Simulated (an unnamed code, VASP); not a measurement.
Two plane-wave programs on LaSc2F

The input INCAR:

```
  PREC = Accurate
  ENCUT = 600
  EDIFF = 1E-6
  ISMEAR = 0
  SIGMA = 0.1
  LREAL = False
  LASPH = True
  NELM = 60
  ALGO = Normal
  ISIF = 3
  LWAVE = False
  LCHARG = False
  GGA = PE
  IBRION = 2
  NSW = 90
  EDIFFG = -0.04
```

KPOINTS

```
Automatic mesh
0
Gamma
  4 4 4
```

POSCAR

```
LaSc2F
1.0
    3.8054277700      0.0000000000      0.0000000000
    0.0000000000      3.8054277700      0.0000000000
    0.0000000000      0.0000000000      5.2131138200
La Sc F
1 2 1
Direct
    0.0000000000      0.0000000000      0.0000000000
    0.0000000000      0.0000000000      0.5000000000
    0.5000000000      0.5000000000      0.0000000000
    0.5000000000      0.5000000000      0.5000000000
```

Input for the unnamed code:

```yaml
crystal:
  lattice:
    - [3.80542777, 0.0, 0.0]
    - [0.0, 3.80542777, 0.0]
    - [0.0, 0.0, 5.21311382]
  atoms:
    - { symbol: La, position: [0.0, 0.0, 0.0] }
    - { symbol: Sc, position: [0.0, 0.0, 0.5] }
    - { symbol: Sc, position: [0.5, 0.5, 0.0] }
    - { symbol: F, position: [0.5, 0.5, 0.5] }
basis:
  ecutwfc: 420
kpoints:
  mp_grid: { grid: [4, 4, 4] }
hamiltonian:
  xc: pbe
scf:
  occupations: { method: gaussian, width: 0.1 }
  lower_state_search: "off"
output:
  forces: true
  stress: true
  eigenvalues: true
relax:
  adjacent_minimum: "off"
  f_tol: 0.04
  max_steps: 70
  cell: { stress_tol: 0.4 }
```

Change from the starting cell: species swapped into the NaCeS2 type (P4/mmm, No. 123).

Alike in both runs: task relaxation of cell and atoms; functional PBE; k mesh 4 × 4 × 4; occupations gaussian, width 0.1 eV; no spin polarisation.

|  | VASP | unnamed code |
| --- | --- | --- |
| version | VASP 6.6.1 | unnamed code |
| potentials or method | VASP PAW PBE potentials, release 64 (La, Sc_sv, F) | scalar-relativistic, plane waves, PAW |
| plane-wave cutoff (eV) | 600 | 420 |
| valence electrons in the cell | 40 | 40 |

The unnamed code gave:

```
gap on the k mesh at the Fermi level, each at its own relaxed structure (eV)  : none
relaxed volume (Å³/atom)                                                      : 24.31
relaxed length of the cell vector where the two differ most in proportion (Å) : 5.850
```

**Question.** Estimate VASP's values.

**Answer.** gap on the k mesh at the Fermi level, each at its own relaxed structure (eV): none; relaxed volume (Å³/atom): 24.47; relaxed length of the cell vector where the two differ most in proportion (Å): 5.863.

A gap of «none» marks a metal or a gap that the smearing closes.

The k mesh is coarse, so the values compare programs but aren't converged. Spin-orbit coupling is off throughout. Noted on VASP's run: the volume moved by over 15 %.

Cost of the runs:

- unnamed code: 27 s of wall time on 1 thread of an Arm Neoverse V1, started by `dft run input.yaml --threads 1 --pin off --max-ram 2560MiB --backend cpu --events-out ev --progress --plain --runs-dir out`.

Each run was timed once on a host shared with other jobs, which can slow it. The unnamed code's time covers its whole relaxation, of 8 steps. The unnamed code was a development build.
